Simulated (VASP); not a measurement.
# SnSeS in VASP: single point with HSE06

Aim: the single point of SnSeS with HSE06.

Everything below comes from runs of VASP 6.6.1. Logs are shortened: lines on timing, memory, paths and dates and some standing lists are left out, and cuts for length are marked.

### Step 1. The cell of the first run

The cell holds a slab with vacuum, 3 atoms: a = 3.673 Å, b = 3.673 Å, c = 30.329 Å, α = 90.00°, β = 90.00°, γ = 120.00°.

### Step 2. Single point, HSE06

POSCAR reads:

```
SnSeS
1.0
    3.6726056542      0.0000000000      0.0000000000
   -1.8363028271      3.1805697946      0.0000000000
    0.0000000000      0.0000000000     30.3293154784
Sn S Se
1 1 1
Direct
    0.3333333333      0.6666666667      0.2984291851
    0.6666666667      0.3333333333      0.3503638057
    0.6666666667      0.3333333333      0.2414348161
```

INCAR.step1 reads:

```
SYSTEM = SnSeS
PREC     = Accurate       ! precision mode
ENCUT    = 400            ! plane-wave cutoff, eV
EDIFF    = 1E-5           ! SCF threshold, eV
ISMEAR   = 0              ! smearing method
SIGMA    = 0.01           ! smearing width, eV
LREAL    = .FALSE.        ! projectors in reciprocal space
LASPH    = .TRUE.         ! aspherical terms in the spheres
NELM     = 120            ! most SCF steps
ALGO     = Normal         ! electronic algorithm
ISIF     = 2              ! what is computed and relaxed
LWAVE    = .TRUE.         ! write WAVECAR
LCHARG   = .FALSE.        ! write CHGCAR
LDIPOL   = .TRUE.       
IDIPOL   = 3            
DIPOL    = 0.5 0.5 0.297
NBANDS   = 20             ! bands
GGA      = PE             ! functional
GGA_COMPAT= .FALSE.      
NELMDL   = -8
```

INCAR.step2 reads:

```
SYSTEM = SnSeS
PREC     = Accurate       ! precision mode
ENCUT    = 400            ! plane-wave cutoff, eV
EDIFF    = 1E-6           ! SCF threshold, eV
ISMEAR   = 0              ! smearing method
SIGMA    = 0.01           ! smearing width, eV
LREAL    = .FALSE.        ! projectors in reciprocal space
LASPH    = .TRUE.         ! aspherical terms in the spheres
NELM     = 120            ! most SCF steps
ALGO     = Normal         ! electronic algorithm
ISIF     = 2              ! what is computed and relaxed
LWAVE    = .FALSE.        ! write WAVECAR
LCHARG   = .FALSE.        ! write CHGCAR
LDIPOL   = .TRUE.       
IDIPOL   = 3            
DIPOL    = 0.5 0.5 0.297
GGA      = PE             ! functional
LHFCALC  = .TRUE.         ! exact exchange
HFSCREEN = 0.2079         ! screening, 1/A
PRECFOCK = Normal       
NBANDS   = 20             ! bands
ISTART   = 1            
GGA_COMPAT= .FALSE.
```

KPOINTS reads:

```
regular mesh
0
G
  6 6 1
  0 0 0
```

Potentials or basis: VASP PAW PBE potentials, release 64 (Sn_d, S, Se).

Run with:

```console
> cat potpaw_PBE.64/Sn_d/POTCAR potpaw_PBE.64/S/POTCAR potpaw_PBE.64/Se/POTCAR > POTCAR
> cp INCAR.step1 INCAR
> mpirun -np 1 vasp_std > vasp.out
> cp INCAR.step2 INCAR
> mpirun -np 1 vasp_std > vasp.out
```

OUTCAR:

```text
SYSTEM = SnSeS
   PREC = Accurate
   ENCUT = 400
   EDIFF = 1E-6
   ISMEAR = 0
   LREAL = .FALSE.
   LASPH = .TRUE.
   NELM = 120
   ISIF = 2
   GGA = PE
   LHFCALC = .TRUE.
   HFSCREEN = 0.2079
   PRECFOCK = Normal
   ISTART = 1

 ion  position               nearest neighbor table
   1  0.333  0.667  0.298-   2 2.64   2 2.64   2 2.64   3 2.74   3 2.74   3 2.74
   2  0.667  0.333  0.350-   1 2.64   1 2.64   1 2.64
   3  0.667  0.333  0.241-   1 2.74   1 2.74   1 2.74

  LATTYP: Found a hexagonal cell.
 ALAT       =     3.6726056542
 C/A-ratio  =     8.2582554007

  Lattice vectors:

 A1 = (   3.6726056542,   0.0000000000,   0.0000000000)
 A2 = (  -1.8363028271,   3.1805697946,   0.0000000000)
 A3 = (   0.0000000000,   0.0000000000,  30.3293154784)

Analysis of symmetry for initial positions (statically):
=====================================================================
 Subroutine PRICEL returns:
 Original cell was already a primitive cell.

 Routine SETGRP: Setting up the symmetry group for a
 hexagonal supercell.

 Subroutine GETGRP returns: Found  6 space group operations
 (whereof  6 operations were pure point group operations)
 out of a pool of 24 trial point group operations.

The static configuration has the point symmetry C_3v.

Analysis of symmetry for dynamics (positions and initial velocities):
=====================================================================
 Subroutine PRICEL returns:
 Original cell was already a primitive cell.

 Routine SETGRP: Setting up the symmetry group for a
 hexagonal supercell.

 Subroutine GETGRP returns: Found  6 space group operations
 (whereof  6 operations were pure point group operations)
 out of a pool of 24 trial point group operations.

The dynamic configuration has the point symmetry C_3v.

 Subroutine INISYM returns: Found  6 space group operations
 (whereof  6 operations are pure point group operations),
 and found     1 'primitive' translations

----------------------------------------------------------------------------------------

                                     Primitive cell

  volume of cell :     354.2761

  direct lattice vectors                    reciprocal lattice vectors
     3.672605654  0.000000000  0.000000000     0.272286244  0.157204536  0.000000000
    -1.836302827  3.180569795  0.000000000     0.000000000  0.314409073  0.000000000
     0.000000000  0.000000000 30.329315478     0.000000000  0.000000000  0.032971400

  length of vectors
     3.672605654  3.672605654 30.329315478     0.314409073  0.314409073  0.032971400

  position of ions in fractional coordinates (direct lattice)
     0.333333333  0.666666667  0.298429185
     0.666666667  0.333333333  0.350363806
     0.666666667  0.333333333  0.241434816

  ion indices of the primitive-cell ions
   primitive index   ion index
                 1           1
                 2           2
                 3           3

----------------------------------------------------------------------------------------

 KPOINTS: regular mesh

Automatic generation of k-mesh.
 Grid dimensions read from file:
 generate k-points for:    6    6    1

 Generating k-lattice:

  Cartesian coordinates                     Fractional coordinates (reciprocal lattice)
     0.045381041  0.026200756  0.000000000     0.166666667  0.000000000  0.000000000
     0.000000000  0.052401512  0.000000000     0.000000000  0.166666667  0.000000000
     0.000000000  0.000000000  0.032971400     0.000000000  0.000000000  1.000000000

  Length of vectors
     0.052401512  0.052401512  0.032971400

  Shift w.r.t. Gamma in fractional coordinates (k-lattice)
     0.000000000  0.000000000  0.000000000

 Subroutine IBZKPT returns following result:
 ===========================================

 Found      7 irreducible k-points:

 Following reciprocal coordinates:
            Coordinates               Weight
  0.000000  0.000000  0.000000      1.000000
  0.166667  0.000000  0.000000      6.000000
  0.333333  0.000000  0.000000      6.000000
  0.500000  0.000000  0.000000      3.000000
  0.166667  0.166667  0.000000      6.000000
  0.333333  0.166667  0.000000     12.000000
  0.333333  0.333333  0.000000      2.000000
   k-points           NKPTS =      7   k-points in BZ     NKDIM =     36   number of bands    NBANDS=     20
   number of dos      NEDOS =    301   number of ions     NIONS =      3
   total plane-waves  NPLWV = 115200
   dimension x,y,z NGX =    24 NGY =   24 NGZ =  200
   dimension x,y,z NGXF=    48 NGYF=   48 NGZF=  400
   ions per type =               1   1   1
   NGX,Y,Z   is equivalent  to a cutoff of  10.86, 10.86, 10.96 a.u.
   NGXF,Y,Z  is equivalent  to a cutoff of  21.73, 21.73, 21.93 a.u.
 SYSTEM =  SnSeS
   PREC   = accura    normal or accurate (medium, high low for compatibility)
   ISTART =      1    job   : 0-new  1-cont  2-samecut
   ICHARG =      0    charge: 1-file 2-atom 10-const
   ISPIN  =      1    spin polarized calculation?
   LNONCOLLINEAR =      F non collinear calculations
   LSORBIT =      F    spin-orbit coupling
   LASPH  =      T    aspherical Exc in radial PAW
   ENCUT  =  400.0 eV  29.40 Ry    5.42 a.u.   5.99  5.99 49.46*2*pi/ulx,y,z
   NELM   =    120;   NELMIN=  2; NELMDL=  0     # of ELM steps
   EDIFF  = 0.1E-05   stopping-criterion for ELM
   LREAL  =      F    real-space projection
   EDIFFG = 0.1E-04   stopping-criterion for IOM
   NSW    =      0    number of steps for IOM
   IBRION =     -1    ionic relax: 0-MD 1-quasi-New 2-CG
   NFREE  =      0    steps in history (QN), initial steepest desc. (CG)
   ISIF   =      2    stress and relaxation
   ISYM   =      3    0-nonsym 1-usesym 2-fastsym
   POTIM  = 0.5000    time-step for ionic-motion
   TEBEG  =    0.0;   TEEND  =   0.0 temperature during run
   PSTRESS=    0.0 pullay stress
   NELECT =      26.0000    total number of electrons
   NUPDOWN=      -1.0000    fix difference up-down
   EMIN   =  10.00;   EMAX   =-10.00  energy-range for DOS
   EFERMI =   0.00;   METHOD = LEGACY
   ISMEAR =     0;   SIGMA  =   0.01  broadening in eV -4-tet -1-fermi 0-gaus
   EFERMI_NEDOS =   21; number of points for ismear=-14 and -15
   IALGO  =     38    algorithm
   IMIX   =      1    mixing-type and parameters
     AMIX     =   0.40;   BMIX     =  1.00
     AMIX_MAG =   1.60;   BMIX_MAG =  1.00
  volume/ion in A,a.u.               =     118.09       796.92
  Fermi-wavevector in a.u.,A,eV,Ry     =   0.685412  1.295242  6.391884  0.469790
  Thomas-Fermi vector in A             =   1.765346
   LORBIT       =      0    0 simple, 1 ext, 2 COOP (PROOUT), +10 PAW based schemes
   GGA     = PE    functional components
   LHFCALC =     T    Hartree Fock is set to
   PRECFOCK=normal    Normal, Fast or Accurate (Low or Medium for compatibility)
   ENCUT4O =  -1.0   cutoff for four orbital integrals eV
   NKREDX  =     1    reduce k-point grid by
   NKREDY  =     1    reduce k-point grid by
   NKREDZ  =     1    reduce k-point grid by
   AEXX    =    0.2500 exact exchange contribution
   HFSCREEN=    0.2079 screening length (either q_TF or 0.3 A-1)
   HFSCREENC=   0.2079 screening length for correlation (either q_TF or 0.3 A-1)
   ENCUTFOCK=  -1.0 apply spherical cutoff to Coloumb kernel
   IVDW    =     0    specifies the selected vdW correction
   LEPSILON=     F    determine dielectric tensor
   LRPA    =     F    only Hartree local field effects (RPA)
 non-spin polarized calculation
 Gauss-broadening in eV      SIGMA  =   0.01
  energy-cutoff  :      400.00
  volume of cell :      354.28
 maximum number of plane-waves:      6528
 NGX is ok and might be reduce to    24
  NGX = 18; NGY = 18; NGZ =150

 number of electron      26.0000007 magnetization

 dipolmoment           0.000000      0.000000      0.022688 electrons x Angstroem

 Free energy of the ion-electron system (eV)
  ---------------------------------------------------
  ext. energy  EPLUGINS =         0.00000000
  ---------------------------------------------------
  free energy    TOTEN  =       -14.40581396 eV

  energy without entropy =      -14.40581396  energy(sigma->0) =      -14.40581396

 E-fermi :  -3.9827     XC(G=0):  -1.9154

 val. band max:       -4.0518083256   @ k =   0.0000   0.0000   0.0000
 cond. band min:      -3.2049997314   @ k =   0.5000   0.0000   0.0000
 fundamental gap:      0.8468085942
 Fermi energy:        -3.9827319663

 k-point     1 :       0.0000    0.0000    0.0000
  band No.  band energies     occupation
      1     -28.0231      2.00000
      2     -28.0231      2.00000
      3     -27.9320      2.00000
      4     -27.9320      2.00000
      5     -27.9243      2.00000
      6     -19.6000      2.00000
[... 12 lines left out ...]
     19       2.1903      0.00000
     20       2.3075      0.00000

 k-point     2 :       0.1667    0.0000    0.0000
  band No.  band energies     occupation
      1     -28.0289      2.00000
      2     -28.0054      2.00000
      3     -27.9490      2.00000
      4     -27.9353      2.00000
      5     -27.9139      2.00000
      6     -19.2841      2.00000
[... 12 lines left out ...]
     19       2.5555      0.00000
     20       2.7059      0.00000

 k-point     3 :       0.3333    0.0000    0.0000
  band No.  band energies     occupation
      1     -28.0425      2.00000
      2     -27.9821      2.00000
      3     -27.9697      2.00000
      4     -27.9416      2.00000
      5     -27.8918      2.00000
      6     -18.4872      2.00000
[... 12 lines left out ...]
     19       3.4829      0.00000
     20       3.8965      0.00000

 k-point     4 :       0.5000    0.0000    0.0000
  band No.  band energies     occupation
      1     -28.0499      2.00000
      2     -27.9982      2.00000
      3     -27.9519      2.00000
      4     -27.9446      2.00000
      5     -27.8804      2.00000
      6     -17.9378      2.00000
[... 12 lines left out ...]
     19       4.3875      0.00000
     20       5.2918      0.00000

 k-point     5 :       0.1667    0.1667    0.0000
  band No.  band energies     occupation
      1     -28.0315      2.00000
      2     -27.9863      2.00000
      3     -27.9713      2.00000
      4     -27.9426      2.00000
      5     -27.8973      2.00000
      6     -18.7184      2.00000
[... 12 lines left out ...]
     19       3.2449      0.00000
     20       3.5102      0.00000

 k-point     6 :       0.3333    0.1667    0.0000
  band No.  band energies     occupation
      1     -28.0331      2.00000
      2     -27.9915      2.00000
      3     -27.9670      2.00000
      4     -27.9515      2.00000
      5     -27.8825      2.00000
      6     -17.9656      2.00000
[... 12 lines left out ...]
     19       4.2885      0.00000
     20       5.0675      0.00000

 k-point     7 :       0.3333    0.3333    0.0000
  band No.  band energies     occupation
      1     -28.0123      2.00000
      2     -27.9898      2.00000
      3     -27.9795      2.00000
      4     -27.9625      2.00000
      5     -27.8808      2.00000
      6     -17.6683      2.00000
[... 12 lines left out ...]
     19       5.2153      0.00000
     20       5.2644      0.00000

------------------------ aborting loop because EDIFF is reached ----------------------------------------

 vacuum level on the upper side and lower side of the slab       (xc-potential included)         0.174        -0.171

  FORCE on cell =-STRESS in cart. coord.  units (eV):
  Direction    XX          YY          ZZ          XY          YZ          ZX
  --------------------------------------------------------------------------------------
  -------------------------------------------------------------------------------------
  Total       -0.4752490     -0.4752490     -0.7907985      0.0000000      0.0000000     -0.0000000
  in kB       -2.1492649     -2.1492649     -3.5763052      0.0000000      0.0000000     -0.0000000
  external PRESSURE =      -2.6249450 kB  Pullay stress =       0.0000000 kB

 VOLUME and BASIS-vectors are now :
 -----------------------------------------------------------------------------
  energy-cutoff  :      400.00
  volume of cell :      354.28
      direct lattice vectors                 reciprocal lattice vectors
     3.672605654  0.000000000  0.000000000     0.272286244  0.157204536  0.000000000
    -1.836302827  3.180569795  0.000000000     0.000000000  0.314409073  0.000000000
     0.000000000  0.000000000 30.329315478     0.000000000  0.000000000  0.032971400

 POSITION                                       TOTAL-FORCE (eV/Angst)
 -----------------------------------------------------------------------------------
     -0.00000      2.12038      9.05115         0.000000      0.000000     -0.003041
      1.83630      1.06019     10.62629        -0.000000     -0.000000     -0.225181
      1.83630      1.06019      7.32255        -0.000000      0.000000      0.228222
 -----------------------------------------------------------------------------------
    total drift:                                0.000000     -0.000000     -0.000031

  FREE ENERGIE OF THE ION-ELECTRON SYSTEM (eV)
  ---------------------------------------------------
  free  energy   TOTEN  =       -14.4058139554 eV

  energy  without entropy=      -14.4058139554  energy(sigma->0) =      -14.40581396

 vacuum level on the upper side and lower side of the slab         2.391         2.040
```

Run time: 75 min. Hardware: 1 thread of Intel Xeon 8259CL, shared host; peak memory 0.49 GiB.

What came out:

- Free energy: -14.4058 eV
- Largest force: 0.228 eV/Å
- Band gap on the k mesh: 0.85 eV (least direct gap 1.28 eV)

Forces on the atoms (eV/Å):
```
Sn   0.000  0.000 -0.003
S    0.000  0.000 -0.225
Se   0.000  0.000  0.228
```

Caveat: the PAW data sets were made with another functional, which shifts forces and pressure a little; spin-orbit coupling is left out, which moves the levels of the heavy elements.
